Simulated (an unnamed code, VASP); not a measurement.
**Two plane-wave programs on MgS**

Contents of POSCAR:

```
MgS
1.0
    0.0000000000      2.8308768389      2.8308768389
    2.7932261770      0.0000000000      2.8308768389
    2.7932261770      2.8308768389      0.0000000000
Mg S
1 1
Direct
    0.0000000000      0.0000000000      0.0000000000
    0.2500000000      0.2500000000      0.2500000000
```

File INCAR.step1:

```
SYSTEM = MgS
ALGO = Normal
EDIFF = 1E-5
ENCUT = 520
GGA = PE
ISIF = 2
ISMEAR = 0
LASPH = .TRUE.
LCHARG = .FALSE.
LREAL = .FALSE.
LWAVE = .TRUE.
NBANDS = 11
NELM = 80
PREC = Accurate
SIGMA = 0.01
```

Contents of INCAR.step2:

```
SYSTEM = MgS
ALGO = Normal
EDIFF = 1E-7
ENCUT = 520
GGA = PE
HFSCREEN = 0.2079
ISIF = 2
ISMEAR = 0
ISTART = 1
LASPH = .TRUE.
LCHARG = .FALSE.
LHFCALC = .TRUE.
LREAL = .FALSE.
LWAVE = .FALSE.
NBANDS = 11
NELM = 80
PREC = Accurate
PRECFOCK = Normal
SIGMA = 0.01
```

Contents of KPOINTS:

```
k-points
0
G
  6 6 6
  0 0 0
```

Input for the unnamed code:

```yaml
crystal:
  lattice:
    - [0.0, 2.8308768389, 2.8308768389]
    - [2.793226177, 0.0, 2.8308768389]
    - [2.793226177, 2.8308768389, 0.0]
  atoms:
    - { symbol: Mg, position: [0.0, 0.0, 0.0] }
    - { symbol: S, position: [0.25, 0.25, 0.25] }
kpoints:
  mp_grid: { grid: [6, 6, 6] }
  band_path:
    path:
      - [0.0, 0.0, 0.0]
      - [-0.5, -0.5, 0.0]
      - [-0.375, -0.375, 0.25]
      - [-0.375, 0.0, 0.375]
      - [0.0, 0.0, 0.5]
      - [-0.5, -0.25, 0.25]
    npoints: 1
hamiltonian:
  xc: hse06
scf:
  occupations: { method: fixed }
  n_extra_bands: 4
output:
  forces: true
  stress: true
  eigenvalues: true
```

Change from the starting cell: uniaxial_x strain -1.3%.

Alike in both runs: task single point; functional HSE06; k mesh 6 × 6 × 6; no spin polarisation.

```csv
,VASP,unnamed code
version,VASP 6.6.1,unnamed code
potentials or method,"VASP PAW PBE potentials, release 64 (Mg, S)","plane waves, PAW"
plane-wave cutoff (eV),520,420
occupations,"gaussian, width 0.01 eV",fixed
valence electrons in the cell,8,16
```

|  | VASP | unnamed code | unnamed code less VASP |
| --- | --- | --- | --- |
| gap on the k mesh at the Fermi level (eV) | 4.56 | 4.58 | +0.016 |
| pressure (GPa) | 0.7 | 0.9 | +0.17 |
| traceless stress, the component that is largest in VASP (GPa) | 0.19 | 0.19 | -0.003 |

VASP's potentials hold 8 valence electrons a cell and the unnamed code's 16, so a difference there can come from the potentials and not from the codes. The unnamed code's warnings: stress exchange threshold loose, stress scf threshold loose.
